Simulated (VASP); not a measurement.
# Zr3H in VASP: further runs

Zr3H is run at these levels: LDA; tasks: single point.

Program: VASP 6.6.1. These are calculated values, not measurements. Logs are shortened: lines on timing, memory, paths and dates and some standing lists are left out, and cuts for length are marked.

## (1) The cell of the first run

The cell holds a slab with vacuum, 4 atoms: a = 3.123 Å, b = 3.123 Å, c = 21.174 Å, α = 90.00°, β = 90.00°, γ = 90.00°.

## (2) Single point, LDA

Contents of INCAR:

```
  PREC = Accurate
  ENCUT = 400
  EDIFF = 1E-6
  ISMEAR = 0
  SIGMA = 0.1
  LREAL = False
  LASPH = True
  NELM = 120
  ALGO = Normal
  ISIF = 2
  LWAVE = False
  LCHARG = False
  LDIPOL = True
  IDIPOL = 3
  DIPOL = 0.5 0.5 0.331
  GGA = CA
  NBANDS = 26
  GGA_COMPAT = False
  NELMDL = -8
```

Contents of KPOINTS:

```
Automatic mesh
0
Gamma
  9 9 1
```

Contents of POSCAR:

```
Zr3H
1.0
    3.1232946755      0.0000000000      0.0000000000
    0.0000000000      3.1232946755      0.0000000000
    0.0000000000      0.0000000000     21.1739130820
Zr H
3 1
Direct
    0.5000000000      0.5000000000      0.1889117040
    0.0000000000      0.0000000000      0.2874811557
    0.5000000000      0.5000000000      0.3860369621
    0.5000000000      0.5000000000      0.4606570852
```

Potentials or basis: VASP PAW LDA potentials, release 64 (Zr_sv, H).

The run is started by

```console
> cat potpaw_LDA.64/Zr_sv/POTCAR potpaw_LDA.64/H/POTCAR > POTCAR
> mpirun -np 1 vasp_std > vasp.out
```

OUTCAR:

```text
PREC = Accurate
   ENCUT = 400
   EDIFF = 1E-6
   ISMEAR = 0
   LREAL = False
   LASPH = True
   NELM = 120
   ISIF = 2
   GGA = CA
   NELMDL = -8

 ion  position               nearest neighbor table
   1  0.500  0.500  0.189-   2 3.04   2 3.04   2 3.04   2 3.04
   2  0.000  0.000  0.287-   3 3.04   3 3.04   3 3.04   3 3.04   1 3.04   1 3.04   1 3.04   1 3.04

   3  0.500  0.500  0.386-   4 1.58   2 3.04   2 3.04   2 3.04   2 3.04
   4  0.500  0.500  0.461-   3 1.58

  LATTYP: Found a simple tetragonal cell.
 ALAT       =     3.1232946755
 C/A-ratio  =     6.7793517045

  Lattice vectors:

 A1 = (   3.1232946755,   0.0000000000,   0.0000000000)
 A2 = (   0.0000000000,   3.1232946755,   0.0000000000)
 A3 = (   0.0000000000,   0.0000000000,  21.1739130820)

Analysis of symmetry for initial positions (statically):
=====================================================================
 Subroutine PRICEL returns:
 Original cell was already a primitive cell.

 Routine SETGRP: Setting up the symmetry group for a
 simple tetragonal supercell.

 Subroutine GETGRP returns: Found  8 space group operations
 (whereof  8 operations were pure point group operations)
 out of a pool of 16 trial point group operations.

The static configuration has the point symmetry C_4v.

Analysis of symmetry for dynamics (positions and initial velocities):
=====================================================================
 Subroutine PRICEL returns:
 Original cell was already a primitive cell.

 Routine SETGRP: Setting up the symmetry group for a
 simple tetragonal supercell.

 Subroutine GETGRP returns: Found  8 space group operations
 (whereof  8 operations were pure point group operations)
 out of a pool of 16 trial point group operations.

The dynamic configuration has the point symmetry C_4v.

 Subroutine INISYM returns: Found  8 space group operations
 (whereof  8 operations are pure point group operations),
 and found     1 'primitive' translations

----------------------------------------------------------------------------------------

                                     Primitive cell

  volume of cell :     206.5509

  direct lattice vectors                    reciprocal lattice vectors
     3.123294675  0.000000000  0.000000000     0.320174721  0.000000000  0.000000000
     0.000000000  3.123294675  0.000000000     0.000000000  0.320174721  0.000000000
     0.000000000  0.000000000 21.173913082     0.000000000  0.000000000  0.047227926

  length of vectors
     3.123294675  3.123294675 21.173913082     0.320174721  0.320174721  0.047227926

  position of ions in fractional coordinates (direct lattice)
     0.500000000  0.500000000  0.188911704
     0.000000000  0.000000000  0.287481156
     0.500000000  0.500000000  0.386036962
     0.500000000  0.500000000  0.460657085

  ion indices of the primitive-cell ions
   primitive index   ion index
                 1           1
                 2           2
                 3           3
                 4           4

----------------------------------------------------------------------------------------

 KPOINTS: Automatic mesh

Automatic generation of k-mesh.
 Grid dimensions read from file:
 generate k-points for:    9    9    1

 Generating k-lattice:

  Cartesian coordinates                     Fractional coordinates (reciprocal lattice)
     0.035574969  0.000000000  0.000000000     0.111111111  0.000000000  0.000000000
     0.000000000  0.035574969  0.000000000     0.000000000  0.111111111  0.000000000
     0.000000000  0.000000000  0.047227926     0.000000000  0.000000000  1.000000000

  Length of vectors
     0.035574969  0.035574969  0.047227926

  Shift w.r.t. Gamma in fractional coordinates (k-lattice)
     0.000000000  0.000000000  0.000000000

 Subroutine IBZKPT returns following result:
 ===========================================

 Found     15 irreducible k-points:

 Following reciprocal coordinates:
            Coordinates               Weight
  0.000000  0.000000  0.000000      1.000000
  0.111111  0.000000  0.000000      4.000000
  0.222222  0.000000  0.000000      4.000000
  0.333333  0.000000  0.000000      4.000000
  0.444444  0.000000  0.000000      4.000000
  0.111111  0.111111  0.000000      4.000000
  0.222222  0.111111  0.000000      8.000000
  0.333333  0.111111  0.000000      8.000000
  0.444444  0.111111  0.000000      8.000000
  0.222222  0.222222  0.000000      4.000000
  0.333333  0.222222  0.000000      8.000000
  0.444444  0.222222  0.000000      8.000000
  0.333333  0.333333  0.000000      4.000000
  0.444444  0.333333  0.000000      8.000000
  0.444444  0.444444  0.000000      4.000000
   k-points           NKPTS =     15   k-points in BZ     NKDIM =     15   number of bands    NBANDS=     26
   number of dos      NEDOS =    301   number of ions     NIONS =      4
   total plane-waves  NPLWV =  56000
   dimension x,y,z NGX =    20 NGY =   20 NGZ =  140
   dimension x,y,z NGXF=    40 NGYF=   40 NGZF=  280
   ions per type =               3   1
   NGX,Y,Z   is equivalent  to a cutoff of  10.65, 10.65, 10.99 a.u.
   NGXF,Y,Z  is equivalent  to a cutoff of  21.29, 21.29, 21.98 a.u.
 SYSTEM =  unknown system
   PREC   = accura    normal or accurate (medium, high low for compatibility)
   ISTART =      0    job   : 0-new  1-cont  2-samecut
   ICHARG =      2    charge: 1-file 2-atom 10-const
   ISPIN  =      1    spin polarized calculation?
   LNONCOLLINEAR =      F non collinear calculations
   LSORBIT =      F    spin-orbit coupling
   LASPH  =      T    aspherical Exc in radial PAW
   ENCUT  =  400.0 eV  29.40 Ry    5.42 a.u.   5.09  5.09 34.53*2*pi/ulx,y,z
   NELM   =    120;   NELMIN=  2; NELMDL= -8     # of ELM steps
   EDIFF  = 0.1E-05   stopping-criterion for ELM
   LREAL  =      F    real-space projection
   EDIFFG = 0.1E-04   stopping-criterion for IOM
   NSW    =      0    number of steps for IOM
   IBRION =     -1    ionic relax: 0-MD 1-quasi-New 2-CG
   NFREE  =      0    steps in history (QN), initial steepest desc. (CG)
   ISIF   =      2    stress and relaxation
   ISYM   =      2    0-nonsym 1-usesym 2-fastsym
   POTIM  = 0.5000    time-step for ionic-motion
   TEBEG  =    0.0;   TEEND  =   0.0 temperature during run
   PSTRESS=    0.0 pullay stress
   NELECT =      37.0000    total number of electrons
   NUPDOWN=      -1.0000    fix difference up-down
   EMIN   =  10.00;   EMAX   =-10.00  energy-range for DOS
   EFERMI =   0.00;   METHOD = LEGACY
   ISMEAR =     0;   SIGMA  =   0.10  broadening in eV -4-tet -1-fermi 0-gaus
   EFERMI_NEDOS =   21; number of points for ismear=-14 and -15
   IALGO  =     38    algorithm
   IMIX   =      4    mixing-type and parameters
     AMIX     =   0.40;   BMIX     =  1.00
     AMIX_MAG =   1.60;   BMIX_MAG =  1.00
  volume/ion in A,a.u.               =      51.64       348.47
  Fermi-wavevector in a.u.,A,eV,Ry     =   0.922854  1.743941 11.587534  0.851660
  Thomas-Fermi vector in A             =   2.048427
   LORBIT       =      0    0 simple, 1 ext, 2 COOP (PROOUT), +10 PAW based schemes
   GGA     = CA    functional components
   LHFCALC =     F    Hartree Fock is set to
   AEXX    =    0.0000 exact exchange contribution
   IVDW    =     0    specifies the selected vdW correction
   LEPSILON=     F    determine dielectric tensor
   LRPA    =     F    only Hartree local field effects (RPA)
 non-spin polarized calculation
 Gauss-broadening in eV      SIGMA  =   0.10
  energy-cutoff  :      400.00
  volume of cell :      206.55
 maximum number of plane-waves:      3781
   NGX = 11   NGY = 11   NGZ = 69

 dipolmoment           0.000000      0.000000     -0.411113 electrons x Angstroem

 number of electron      36.9999996 magnetization

 dipolmoment           0.000000      0.000000      0.140823 electrons x Angstroem

 Free energy of the ion-electron system (eV)
  ---------------------------------------------------
  ext. energy  EPLUGINS =         0.00000000
  ---------------------------------------------------
  free energy    TOTEN  =       -28.16535978 eV

  energy without entropy =      -28.13601750  energy(sigma->0) =      -28.15068864

 E-fermi :  -0.5685     XC(G=0):  -4.7377

 val. band max:       -0.5816861711   @ k =   0.2222   0.0000   0.0000
 cond. band min:      -0.5655814136   @ k =   0.2222   0.1111   0.0000
 fundamental gap:      0.0161047575
 Fermi energy:        -0.5685431010

 k-point     1 :       0.0000    0.0000    0.0000
  band No.  band energies     occupation
      1     -49.0883      2.00000
      2     -48.6351      2.00000
      3     -48.4553      2.00000
      4     -27.5339      2.00000
      5     -27.0801      2.00000
      6     -26.9522      2.00000
[... 18 lines left out ...]
     25       2.4681      0.00000
     26       2.6647      0.00000

 k-point     2 :       0.1111    0.0000    0.0000
  band No.  band energies     occupation
      1     -49.0790      2.00000
      2     -48.6230      2.00000
      3     -48.4535      2.00000
      4     -27.5181      2.00000
      5     -27.1447      2.00000
      6     -26.9808      2.00000
[... 18 lines left out ...]
     25       2.0117      0.00000
     26       3.1301      0.00000

 k-point     3 :       0.2222    0.0000    0.0000
  band No.  band energies     occupation
      1     -49.0554      2.00000
      2     -48.5902      2.00000
      3     -48.4508      2.00000
      4     -27.4949      2.00000
      5     -27.3249      2.00000
      6     -27.0492      2.00000
[... 18 lines left out ...]
     25       1.4675      0.00000
     26       2.6986      0.00000

 k-point     4 :       0.3333    0.0000    0.0000
  band No.  band energies     occupation
      1     -49.0284      2.00000
      2     -48.5465      2.00000
      3     -48.4540      2.00000
      4     -27.5486      2.00000
      5     -27.5087      2.00000
      6     -27.1323      2.00000
[... 18 lines left out ...]
     25       1.8292      0.00000
     26       2.1136      0.00000

 k-point     5 :       0.4444    0.0000    0.0000
  band No.  band energies     occupation
      1     -49.0106      2.00000
      2     -48.5047      2.00000
      3     -48.4693      2.00000
      4     -27.6706      2.00000
      5     -27.5830      2.00000
      6     -27.2483      2.00000
[... 18 lines left out ...]
     25       1.7215      0.00000
     26       2.3935      0.00000

 k-point     6 :       0.1111    0.1111    0.0000
  band No.  band energies     occupation
      1     -49.0700      2.00000
      2     -48.6111      2.00000
      3     -48.4513      2.00000
      4     -27.5020      2.00000
      5     -27.1601      2.00000
      6     -27.0304      2.00000
[... 166 lines left out ...]
 k-point    12 :       0.4444    0.2222    0.0000
  band No.  band energies     occupation
      1     -48.9841      2.00000
      2     -48.4745      2.00000
      3     -48.4452      2.00000
      4     -27.6013      2.00000
      5     -27.5015      2.00000
      6     -27.2398      2.00000
[... 18 lines left out ...]
     25       1.9141      0.00000
     26       3.0032      0.00000

 k-point    13 :       0.3333    0.3333    0.0000
  band No.  band energies     occupation
      1     -48.9774      2.00000
      2     -48.4763      2.00000
      3     -48.4274      2.00000
      4     -27.4781      2.00000
      5     -27.4436      2.00000
      6     -27.3117      2.00000
[... 18 lines left out ...]
     25       2.1313      0.00000
     26       3.1114      0.00000

 k-point    14 :       0.4444    0.3333    0.0000
  band No.  band energies     occupation
      1     -48.9623      2.00000
      2     -48.4490      2.00000
      3     -48.4261      2.00000
      4     -27.5723      2.00000
      5     -27.5007      2.00000
      6     -27.2732      2.00000
[... 18 lines left out ...]
     25       2.5593      0.00000
     26       3.6700      0.00000

 k-point    15 :       0.4444    0.4444    0.0000
  band No.  band energies     occupation
      1     -48.9481      2.00000
      2     -48.4317      2.00000
      3     -48.4141      2.00000
      4     -27.5845      2.00000
      5     -27.5829      2.00000
      6     -27.2505      2.00000
[... 18 lines left out ...]
     25       3.6376      0.00000
     26       3.9845      0.00000

------------------------ aborting loop because EDIFF is reached ----------------------------------------

 vacuum level on the upper side and lower side of the slab       (xc-potential included)         1.146        -1.352

  FORCE on cell =-STRESS in cart. coord.  units (eV):
  Direction    XX          YY          ZZ          XY          YZ          ZX
  --------------------------------------------------------------------------------------
  -------------------------------------------------------------------------------------
  Total       -1.0876436     -1.0876436      8.7661581      0.0000000      0.0000000      0.0000000
  in kB       -8.4366518     -8.4366518     67.9974823      0.0000000      0.0000000      0.0000000
  external PRESSURE =      17.0413929 kB  Pullay stress =       0.0000000 kB

 VOLUME and BASIS-vectors are now :
 -----------------------------------------------------------------------------
  energy-cutoff  :      400.00
  volume of cell :      206.55
      direct lattice vectors                 reciprocal lattice vectors
     3.123294675  0.000000000  0.000000000     0.320174721  0.000000000  0.000000000
     0.000000000  3.123294675  0.000000000     0.000000000  0.320174721  0.000000000
     0.000000000  0.000000000 21.173913082     0.000000000  0.000000000  0.047227926

 POSITION                                       TOTAL-FORCE (eV/Angst)
 -----------------------------------------------------------------------------------
      1.56165      1.56165      4.00000         0.000000      0.000000     -0.182738
      0.00000      0.00000      6.08710         0.000000      0.000000     -0.515720
      1.56165      1.56165      8.17391         0.000000     -0.000000     -3.788982
      1.56165      1.56165      9.75391         0.000000      0.000000      4.487440
 -----------------------------------------------------------------------------------
    total drift:                                0.000000      0.000000     -0.000093

  FREE ENERGIE OF THE ION-ELECTRON SYSTEM (eV)
  ---------------------------------------------------
  free  energy   TOTEN  =       -28.1653597753 eV

  energy  without entropy=      -28.1360174971  energy(sigma->0) =      -28.15068864

 vacuum level on the upper side and lower side of the slab         6.028         3.416
```

It took 2.3 min on 1 thread of Intel Xeon 8481C, shared host; peak memory 0.21 GiB.

Results:

* Free energy: -28.1654 eV
* Largest force: 4.487 eV/Å
* Band gap on the k mesh: zero (an odd number of electrons rules out a gap without spin polarisation)

Forces in eV/Å, atoms in the order of the input:
```
Zr   0.000  0.000 -0.183
Zr   0.000  0.000 -0.516
Zr   0.000  0.000 -3.789
H    0.000  0.000  4.487
```

Levels at points of the mesh, in eV from the Fermi level:
```tsv
k point	band 14	band 15	band 16	band 17	band 18	band 19	band 20	band 21	band 22	band 23
(0.00, 0.00, 0.00)	-3.50	-2.98	-2.28	-2.23	-1.02	0.07	0.65	1.40	1.40	2.92
```

(Continued in part 2 of 2.)

The gap in the log of VASP goes by the Fermi energy; the results here count the filled bands.